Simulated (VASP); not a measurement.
# Bi (P6/mmm) in VASP: relaxation of cell and atoms with PBE

Aim: the relaxation of cell and atoms of Bi with PBE.

All numbers are computed with VASP 6.6.1; they aren't measurements. Logs are shortened: lines on timing, memory, paths and dates and some standing lists are left out, and cuts for length are marked.

## 1. The cell of the first run

It takes space group P6/mmm (No. 191, hexagonal). The conventional cell has a = 3.434 Å, b = 3.434 Å, c = 3.305 Å, α = 90.00°, β = 90.00°, γ = 120.00°. Within 4.3 Å of Bi (site symmetry 6/mmm) lie 8 Bi at 3.30 to 3.43 Å.

This isn't the form of Bi at room conditions, which is rhombohedral.

## 2. Relaxation of cell and atoms, PBE

Contents of INCAR:

```
  PREC = Accurate
  ENCUT = 500
  EDIFF = 1E-7
  ISMEAR = -1
  SIGMA = 0.15
  LREAL = F
  LASPH = T
  NELM = 120
  ALGO = Normal
  ISIF = 3
  LWAVE = F
  LCHARG = F
  GGA = PE
  IBRION = 2
  NSW = 80
  EDIFFG = -0.001
  GGA_COMPAT = F
  NELMIN = 4
```

Contents of KPOINTS:

```
Automatic mesh
0
Gamma
  18 18 8
```

Contents of POSCAR:

```
Bi
1.0
    3.4343206566      0.0000000000      0.0000000000
   -1.7171603283      2.9742089333      0.0000000000
    0.0000000000      0.0000000000      6.6090636942
Bi
2
Direct
    0.0000000000      0.0000000000      0.2501956405
    0.0000000000      0.0000000000      0.7498043595
```

Potentials or basis: VASP PAW PBE potentials, release 64 (Bi_d).

Started as:

```sh
cat potpaw_PBE.64/Bi_d/POTCAR > POTCAR
mpirun -np 1 vasp_std > vasp.out
```

OUTCAR:

```text
PREC = Accurate
   ENCUT = 500
   EDIFF = 1E-7
   ISMEAR = -1
   LREAL = F
   LASPH = T
   NELM = 120
   ISIF = 3
   GGA = PE
   IBRION = 2
   NSW = 80
   EDIFFG = -0.001
   NELMIN = 4

 ion  position               nearest neighbor table
   1  0.000  0.000  0.250-   2 3.30   2 3.31
   2  0.000  0.000  0.750-   1 3.30   1 3.31

  LATTYP: Found a hexagonal cell.
 ALAT       =     3.4343206566
 C/A-ratio  =     1.9244166038

  Lattice vectors:

 A1 = (   3.4343206566,   0.0000000000,   0.0000000000)
 A2 = (  -1.7171603283,   2.9742089333,   0.0000000000)
 A3 = (   0.0000000000,   0.0000000000,   6.6090636942)

Analysis of symmetry for initial positions (statically):
=====================================================================
 Subroutine PRICEL returns:
 Original cell was already a primitive cell.

 Routine SETGRP: Setting up the symmetry group for a
 hexagonal supercell.

 Subroutine GETGRP returns: Found 24 space group operations
 (whereof 24 operations were pure point group operations)
 out of a pool of 24 trial point group operations.

The static configuration has the point symmetry D_6h.

Analysis of symmetry for dynamics (positions and initial velocities):
=====================================================================
 Subroutine PRICEL returns:
 Original cell was already a primitive cell.

 Routine SETGRP: Setting up the symmetry group for a
 hexagonal supercell.

 Subroutine GETGRP returns: Found 24 space group operations
 (whereof 24 operations were pure point group operations)
 out of a pool of 24 trial point group operations.

The dynamic configuration has the point symmetry D_6h.

 Subroutine INISYM returns: Found 24 space group operations
 (whereof 24 operations are pure point group operations),
 and found     1 'primitive' translations

----------------------------------------------------------------------------------------

                                     Primitive cell

  volume of cell :      67.5075

  direct lattice vectors                    reciprocal lattice vectors
     3.434320657  0.000000000  0.000000000     0.291178402  0.168111929  0.000000000
    -1.717160328  2.974208933  0.000000000     0.000000000  0.336223857  0.000000000
     0.000000000  0.000000000  6.609063694     0.000000000  0.000000000  0.151307363

  length of vectors
     3.434320657  3.434320657  6.609063694     0.336223857  0.336223857  0.151307363
[... 103 lines left out ...]
  Fermi-wavevector in a.u.,A,eV,Ry     =   1.249294  2.360822 21.235080  1.560734
  Thomas-Fermi vector in A             =   2.383341
   LORBIT       =      0    0 simple, 1 ext, 2 COOP (PROOUT), +10 PAW based schemes
   GGA     = PE    functional components
   LHFCALC =     F    Hartree Fock is set to
   AEXX    =    0.0000 exact exchange contribution
   IVDW    =     0    specifies the selected vdW correction
   LEPSILON=     F    determine dielectric tensor
   LRPA    =     F    only Hartree local field effects (RPA)
 conjugate gradient relaxation of ions
 non-spin polarized calculation
  energy-cutoff  :      500.00
  volume of cell :       67.51
 maximum number of plane-waves:      1753
 NGX is ok and might be reduce to    28

--------------------------------------- Ionic step        1  -------------------------------------------

 number of electron      29.9999989 magnetization

 Free energy of the ion-electron system (eV)
  ---------------------------------------------------
  ext. energy  EPLUGINS =         0.00000000
  ---------------------------------------------------
  free energy    TOTEN  =        -7.69304147 eV

  energy without entropy =       -7.60870848  energy(sigma->0) =       -7.65087498

------------------------ aborting loop because EDIFF is reached ----------------------------------------

  FORCE on cell =-STRESS in cart. coord.  units (eV):
  Direction    XX          YY          ZZ          XY          YZ          ZX
  --------------------------------------------------------------------------------------
  -------------------------------------------------------------------------------------
  Total        0.0401440      0.0401440     -0.0762584      0.0000000     -0.0000000     -0.0000000
  in kB        0.9527501      0.9527501     -1.8098654      0.0000000     -0.0000000     -0.0000000
  external PRESSURE =       0.0318783 kB  Pullay stress =       0.0000000 kB
[... 89 lines left out ...]
  FREE ENERGIE OF THE ION-ELECTRON SYSTEM (eV)
  ---------------------------------------------------
  free  energy   TOTEN  =        -7.6931367012 eV

  energy  without entropy=       -7.6085881015  energy(sigma->0) =       -7.65086240

[... ionic steps 4 to 10 ...]

--------------------------------------- Ionic step       11  -------------------------------------------

 number of electron      29.9999990 magnetization

------------------------ aborting loop because EDIFF is reached ----------------------------------------
[... 67 lines left out ...]
--------------------------------------- Ionic step       13  -------------------------------------------

 number of electron      29.9999990 magnetization

 Free energy of the ion-electron system (eV)
  ---------------------------------------------------
  ext. energy  EPLUGINS =         0.00000000
  ---------------------------------------------------
  free energy    TOTEN  =        -7.69313971 eV

  energy without entropy =       -7.60859409  energy(sigma->0) =       -7.65086690

 E-fermi :   6.8950     XC(G=0):  -9.8311

 val. band max:        6.8885915753   @ k =   0.2778   0.0000   0.0000
 cond. band min:       6.9615792324   @ k =   0.3333   0.1667   0.5000
 fundamental gap:      0.0729876571
 Fermi energy:         6.8950145788

 k-point     1 :       0.0000    0.0000    0.0000
  band No.  band energies     occupation
      1     -16.1380      2.00000
      2     -16.0334      2.00000
      3     -16.0334      2.00000
      4     -16.0248      2.00000
      5     -16.0248      2.00000
      6     -15.9409      2.00000
[... 505 lines left out ...]
      6     -15.9323      2.00000
[... 11 lines left out ...]
     18      10.1472      0.00000
     19      12.1048      0.00000

 [... further k-points ...]

------------------------ aborting loop because EDIFF is reached ----------------------------------------

  FORCE on cell =-STRESS in cart. coord.  units (eV):
  Direction    XX          YY          ZZ          XY          YZ          ZX
  --------------------------------------------------------------------------------------
  -------------------------------------------------------------------------------------
  Total       -0.0009402     -0.0009402     -0.0010872     -0.0000000     -0.0000000      0.0000000
  in kB       -0.0223124     -0.0223124     -0.0258017     -0.0000000     -0.0000000      0.0000000
  external PRESSURE =      -0.0234755 kB  Pullay stress =       0.0000000 kB
[... 17 lines left out ...]
  FREE ENERGIE OF THE ION-ELECTRON SYSTEM (eV)
  ---------------------------------------------------
  free  energy   TOTEN  =        -7.6931397128 eV

  energy  without entropy=       -7.6085940863  energy(sigma->0) =       -7.65086690

 reached required accuracy - stopping structural energy minimisation
```

OSZICAR:

```text
N       E                     dE             d eps       ncg     rms          rms(c)
DAV:   1     0.284290936435E+03    0.28429E+03   -0.16346E+04  7033   0.188E+03
DAV:   2     0.149516192016E+02   -0.26934E+03   -0.26492E+03  7078   0.450E+02
DAV:   3    -0.691572985994E+01   -0.21867E+02   -0.21351E+02  8215   0.150E+02
[... 91 lines left out ...]
DAV:   1    -0.769314077056E+01   -0.10011E-05   -0.10657E-04 10064   0.901E-02    0.500E-03
DAV:   2    -0.769314014044E+01    0.63012E-06   -0.22763E-06  8238   0.207E-02    0.250E-03
DAV:   3    -0.769313985497E+01    0.28547E-06   -0.10022E-06  8950   0.135E-02    0.528E-04
DAV:   4    -0.769313974246E+01    0.11251E-06   -0.78301E-08  3911   0.363E-03    0.203E-04
DAV:   5    -0.769313971280E+01    0.29665E-07   -0.13968E-08  3680   0.164E-03
  13 F= -.76931397E+01 E0= -.76508669E+01  d E =-.509411E-06
```

CONTCAR:

```text
Bi
   1.00000000000000
     3.4371605928693030   -0.0000000000000000   -0.0000000000000000
    -1.7185802964346515    2.9766683902542024   -0.0000000000000000
     0.0000000000000001    0.0000000000000001    6.5983760355640779
  Bi
     2
Direct
     0.0000000000000000    0.0000000000000000    0.2500080879985192
     0.0000000000000000    0.0000000000000000    0.7499919120014807

  0.00000000E+00  0.00000000E+00  0.00000000E+00
  0.00000000E+00  0.00000000E+00  0.00000000E+00
```

It took 15 min on 1 thread of Oxide Virtual Turin-like, shared host; peak memory 0.29 GiB.

What came out:

```
Free energy               : -7.6931 eV
Energy gained by relaxing : 0.0 meV/atom
Ionic steps               : 13
Pressure after relaxing   : 0.0 GPa
Band gap on the k mesh    : zero (bands 15 and 16 overlap by 7.64 eV)
```

Final structure:
```
CELL_PARAMETERS angstrom
3.43716 0.00000 0.00000
-1.71858 2.97667 0.00000
0.00000 0.00000 6.59838
ATOMIC_POSITIONS crystal
Bi 0.00000 0.00000 0.25001
Bi 0.00000 0.00000 0.74999
```

Caveat: spin-orbit coupling is left out, which moves the levels of the heavy elements.

The gap in the log of VASP goes by the Fermi energy; the results here count the filled bands.